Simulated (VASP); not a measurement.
# Hg (Pm-3m) in VASP: a series of runs, part 2 of 2

VASP 6.6.1. Earlier steps stand in the parts before.

## Step 3: Single point, PBE (28.72 Å³/atom)

This run uses another cell than the first one, of 28.72 Å³/atom.

File INCAR:

```
PREC     = Accurate       # precision mode
ENCUT    = 520            # plane-wave cutoff, eV
EDIFF    = 1E-6           # SCF threshold, eV
ISMEAR   = -1             # smearing method
SIGMA    = 0.05           # smearing width, eV
LREAL    = F              # projectors in reciprocal space
LASPH    = T              # aspherical terms in the spheres
NELM     = 60             # most SCF steps
ALGO     = Normal         # electronic algorithm
ISIF     = 2              # what is computed and relaxed
LWAVE    = F              # write WAVECAR
LCHARG   = F              # write CHGCAR
GGA      = PE             # functional
NBANDS   = 12             # bands
```

File KPOINTS:

```
Automatic mesh
0
Gamma
  12 12 12
```

File POSCAR:

```
Hg
1.0
    3.0623543439      0.0000000000      0.0000000000
    0.0000000000      3.0623543439      0.0000000000
    0.0000000000      0.0000000000      3.0623543439
Hg
1
Direct
    0.0000000000      0.0000000000      0.0000000000
```

Potentials or basis: VASP PAW PBE potentials, release 64 (Hg).

On the command line:

```sh
$ cat potpaw_PBE.64/Hg/POTCAR > POTCAR
$ mpirun -np 1 vasp_std > vasp.out
```

OUTCAR:

```text
PREC = Accurate
   ENCUT = 520
   EDIFF = 1E-6
   ISMEAR = -1
   LREAL = F
   LASPH = T
   NELM = 60
   ISIF = 2
   GGA = PE

 ion  position               nearest neighbor table
   1  0.000  0.000  0.000-

  LATTYP: Found a simple cubic cell.
 ALAT       =     3.0623543439

  Lattice vectors:

 A1 = (   3.0623543439,   0.0000000000,   0.0000000000)
 A2 = (   0.0000000000,   3.0623543439,   0.0000000000)
 A3 = (   0.0000000000,   0.0000000000,   3.0623543439)

Analysis of symmetry for initial positions (statically):
=====================================================================
 Subroutine PRICEL returns:
 Original cell was already a primitive cell.

 Routine SETGRP: Setting up the symmetry group for a
 simple cubic supercell.

 Subroutine GETGRP returns: Found 48 space group operations
 (whereof 48 operations were pure point group operations)
 out of a pool of 48 trial point group operations.

The static configuration has the point symmetry O_h .

Analysis of symmetry for dynamics (positions and initial velocities):
=====================================================================
 Subroutine PRICEL returns:
 Original cell was already a primitive cell.

 Routine SETGRP: Setting up the symmetry group for a
 simple cubic supercell.

 Subroutine GETGRP returns: Found 48 space group operations
 (whereof 48 operations were pure point group operations)
 out of a pool of 48 trial point group operations.

The dynamic configuration has the point symmetry O_h .

 Subroutine INISYM returns: Found 48 space group operations
 (whereof 48 operations are pure point group operations),
 and found     1 'primitive' translations

----------------------------------------------------------------------------------------

                                     Primitive cell

  volume of cell :      28.7188

  direct lattice vectors                    reciprocal lattice vectors
     3.062354344  0.000000000  0.000000000     0.326546143  0.000000000  0.000000000
     0.000000000  3.062354344  0.000000000     0.000000000  0.326546143  0.000000000
[... 113 lines left out ...]
   LRPA    =     F    only Hartree local field effects (RPA)
 non-spin polarized calculation
  energy-cutoff  :      520.00
  volume of cell :       28.72
 maximum number of plane-waves:       804
 NGX is ok and might be reduce to    24
   NGX = 11   NGY = 11   NGZ = 11

 number of electron      12.0000002 magnetization

 Free energy of the ion-electron system (eV)
  ---------------------------------------------------
  ext. energy  EPLUGINS =         0.00000000
  ---------------------------------------------------
  free energy    TOTEN  =        -0.15933459 eV

  energy without entropy =       -0.15622390  energy(sigma->0) =       -0.15777925

 E-fermi :   1.5254     XC(G=0):  -9.7120

 val. band max:        1.4655581110   @ k =   0.4167   0.0833   0.0000
 cond. band min:       1.5317878678   @ k =   0.5000   0.2500   0.0833
 fundamental gap:      0.0662297568
 Fermi energy:         1.5254231602

 k-point     1 :       0.0000    0.0000    0.0000
  band No.  band energies     occupation
      1      -6.4326      2.00000
      2      -6.2466      2.00000
      3      -6.2466      2.00000
      4      -4.3967      2.00000
      5      -4.3967      2.00000
      6      -4.3967      2.00000
      7      11.2086      0.00000
      8      11.2086      0.00000
      9      11.2086      0.00000
     10      14.4505      0.00000
     11      16.2698      0.00000
     12      16.2698      0.00000
[... 331 lines left out ...]
 k-point    24 :       0.4167    0.3333    0.0000
  band No.  band energies     occupation
      1      -5.8909      2.00000
      2      -5.7393      2.00000
      3      -4.8701      2.00000
      4      -4.7585      2.00000
      5      -4.4486      2.00000
      6      -0.9716      2.00000
      7       3.1761      0.00000
      8       6.1330      0.00000
      9      10.7587      0.00000
     10      17.0720      0.00000
     11      17.4936      0.00000
     12      19.4214      0.00000

 [... further k-points ...]

------------------------ aborting loop because EDIFF is reached ----------------------------------------

  FORCE on cell =-STRESS in cart. coord.  units (eV):
  Direction    XX          YY          ZZ          XY          YZ          ZX
  --------------------------------------------------------------------------------------
  -------------------------------------------------------------------------------------
  Total        0.1296007      0.1296007      0.1296007      0.0000000      0.0000000      0.0000000
  in kB        7.2302235      7.2302235      7.2302235      0.0000000      0.0000000      0.0000000
  external PRESSURE =       7.2302235 kB  Pullay stress =       0.0000000 kB

 VOLUME and BASIS-vectors are now :
 -----------------------------------------------------------------------------
  energy-cutoff  :      520.00
  volume of cell :       28.72
      direct lattice vectors                 reciprocal lattice vectors
     3.062354344  0.000000000  0.000000000     0.326546143  0.000000000  0.000000000
     0.000000000  3.062354344  0.000000000     0.000000000  0.326546143  0.000000000
     0.000000000  0.000000000  3.062354344     0.000000000  0.000000000  0.326546143

 POSITION                                       TOTAL-FORCE (eV/Angst)
 -----------------------------------------------------------------------------------
      0.00000      0.00000      0.00000         0.000000      0.000000      0.000000
 -----------------------------------------------------------------------------------
    total drift:                                0.000000      0.000000      0.000000

  FREE ENERGIE OF THE ION-ELECTRON SYSTEM (eV)
  ---------------------------------------------------
  free  energy   TOTEN  =        -0.1593345917 eV

  energy  without entropy=       -0.1562239038  energy(sigma->0) =       -0.15777925
```

stdout:

```text
POSCAR found type information on POSCAR Hg
 POSCAR found :  1 types and       1 ions
 scaLAPACK will be used
 LDA part: xc-table for (Slater+PW92), standard interpolation
 POSCAR, INCAR and KPOINTS ok, starting setup
 FFT: planning ... GRIDC
 FFT: planning ... GRID_SOFT
 FFT: planning ... GRID
 WAVECAR not read
 entering main loop
```

It took 5.7 s on 1 thread of Intel Xeon 6975P-C (Granite Rapids), shared host; peak memory 0.15 GiB.

What came out:

| Quantity | Value |
| --- | --- |
| Free energy | -0.1593 eV |
| Pressure | 0.7 GPa |
| Band gap on the k mesh | zero (bands 6 and 7 overlap by 5.49 eV) |

Caveat: spin-orbit coupling is left out, which moves the levels of the heavy elements.

## Step 4: Single point, PBE

This run uses another cell than the first one, of 29.61 Å³/atom.

File INCAR:

```
SYSTEM = Hg
PREC = Accurate
ENCUT = 520
EDIFF = 1E-6
ISMEAR = -1
SIGMA = 0.05
LREAL = .False.
LASPH = .True.
NELM = 80
ALGO = Normal
ISIF = 2
LWAVE = .False.
LCHARG = .True.
GGA = PE
LELF = .True.
LVHAR = .True.
NBANDS = 12
```

File KPOINTS:

```
Automatic mesh
0
Gamma
  12 12 12
  0 0 0
```

File POSCAR:

```
Hg
1.0
    3.0936050160      0.0000000000      0.0000000000
    0.0000000000      3.0936050160      0.0000000000
    0.0000000000      0.0000000000      3.0936050160
Hg
1
Direct
    0.0000000000      0.0000000000      0.0000000000
```

On the command line:

```sh
$ cat potpaw_PBE.64/Hg/POTCAR > POTCAR
$ mpirun -np 1 vasp_std > vasp.out
```

Run time: 5.8 s. Hardware: 1 thread of Intel Xeon 6975P-C (Granite Rapids), shared host; peak memory 0.16 GiB.

Results (log left out):

```
Free energy            : -0.1620 eV
Pressure               : 0.1 GPa
Band gap on the k mesh : zero (bands 6 and 7 overlap by 5.07 eV)
```

Levels at points of the mesh, in eV from the Fermi level:
| k point | band 4 | band 5 | band 6 | band 7 | band 8 | band 9 |
| --- | --- | --- | --- | --- | --- | --- |
| (0.00, 0.00, 0.00) | -5.93 | -5.93 | -5.93 | 9.50 | 9.50 | 9.50 |
| (0.50, 0.00, 0.00) | -6.47 | -5.88 | -2.96 | -1.38 | 12.94 | 12.94 |
| (0.50, 0.50, 0.00) | -6.38 | -5.42 | 0.17 | 1.54 | 1.54 | 7.03 |
| (0.50, 0.50, 0.50) | -5.38 | -5.38 | 3.69 | 4.50 | 4.50 | 4.50 |

Caveat: spin-orbit coupling is left out, which moves the levels of the heavy elements.

## Step 5: Single point, PBE

This run uses another cell than the first one, of 29.61 Å³/atom.

File INCAR:

```
PREC = Accurate
ENCUT = 520
EDIFF = 1E-7
ISMEAR = -1
SIGMA = 0.05
LREAL = False
LASPH = True
NELM = 80
ALGO = Normal
ISIF = 2
LWAVE = False
LCHARG = False
GGA = PE
NBANDS = 12
```

File KPOINTS:

```
Automatic mesh
0
Gamma
  12 12 12
```

POSCAR is that of step 4.

On the command line:

```sh
$ cat potpaw_PBE.64/Hg/POTCAR > POTCAR
$ mpirun -np 1 vasp_std > vasp.out
```

It took 5.6 s on 1 thread of Intel Xeon 6975P-C (Granite Rapids), shared host; peak memory 0.15 GiB.

The run converged. Its results:

```
Free energy            : -0.1620 eV
Pressure               : 0.1 GPa
Band gap on the k mesh : zero (bands 6 and 7 overlap by 5.07 eV)
```

Levels at points of the mesh, in eV from the Fermi level:
| k point | band 4 | band 5 | band 6 | band 7 | band 8 | band 9 |
| --- | --- | --- | --- | --- | --- | --- |
| (0.00, 0.00, 0.00) | -5.93 | -5.93 | -5.93 | 9.50 | 9.50 | 9.50 |
| (0.50, 0.00, 0.00) | -6.47 | -5.88 | -2.96 | -1.38 | 12.94 | 12.94 |
| (0.50, 0.50, 0.00) | -6.38 | -5.42 | 0.17 | 1.54 | 1.54 | 7.03 |
| (0.50, 0.50, 0.50) | -5.38 | -5.38 | 3.69 | 4.50 | 4.50 | 4.50 |

Caveat: spin-orbit coupling is left out, which moves the levels of the heavy elements.

## Step 6: Single point, PBE (30.50 Å³/atom)

This run uses another cell than the first one, of 30.50 Å³/atom.

File INCAR:

```
SYSTEM = Hg
PREC = Accurate ; ENCUT = 520
EDIFF = 1E-6 ; ISMEAR = -1
SIGMA = 0.05 ; LREAL = .False.
LASPH = .True. ; NELM = 100
ALGO = Normal ; ISIF = 2
LWAVE = .False. ; LCHARG = .False.
GGA = PE ; NBANDS = 12
```

File KPOINTS:

```
regular mesh
0
Gamma
  12 12 12
  0 0 0
```

File POSCAR:

```
Hg
1.0
    3.1242367608      0.0000000000      0.0000000000
    0.0000000000      3.1242367608      0.0000000000
    0.0000000000      0.0000000000      3.1242367608
Hg
1
Direct
    0.0000000000      0.0000000000      0.0000000000
```

Potentials or basis: VASP PAW PBE potentials, release 64 (Hg).

On the command line:

```sh
$ cat potpaw_PBE.64/Hg/POTCAR > POTCAR
$ mpirun -np 1 vasp_std > vasp.out
```

Run time: 5.5 s. Hardware: 1 thread of Intel Xeon 6975P-C (Granite Rapids), shared host; peak memory 0.15 GiB.

It converged, with:

* Free energy: -0.1624 eV
* Pressure: -0.1 GPa
* Band gap on the k mesh: zero (bands 6 and 7 overlap by 4.67 eV)

Levels at points of the mesh, in eV from the Fermi level:
```csv
k point,band 3,band 4,band 5,band 6,band 7,band 8,band 9,band 10
"(0.00, 0.00, 0.00)",-7.55,-5.91,-5.91,-5.91,9.35,9.35,9.35,12.41
"(0.50, 0.00, 0.00)",-6.41,-6.41,-5.86,-2.99,-1.26,12.67,12.67,13.92
"(0.50, 0.50, 0.00)",-6.33,-6.33,-5.42,0.04,1.57,1.57,6.96,16.81
"(0.50, 0.50, 0.50)",-7.12,-5.39,-5.39,3.41,4.43,4.43,4.43,8.67
```

Caveat: spin-orbit coupling is left out, which moves the levels of the heavy elements.

## Step 7: Summary

| cell | gap on the mesh (eV) | pressure (GPa) |
| --- | --- | --- |
| a = 3.031 Å, 1 atom | none | 1.5 |
| a = 3.062 Å, 1 atom | none | 0.7 |
| a = 3.094 Å, 1 atom | none | 0.1 |
| a = 3.124 Å, 1 atom | none | -0.1 |

Alike in all rows: task single point; level PBE; potentials or basis VASP PAW PBE potentials, release 64 (Hg); no spin polarisation; k mesh 12 × 12 × 12; cutoff (eV) 520; smearing fermi-dirac 0.05 eV.

Caveats: spin-orbit coupling is left out, which moves the levels of the heavy elements.

Total energies depend on the potentials used, so only differences within one code and one set of settings carry meaning.
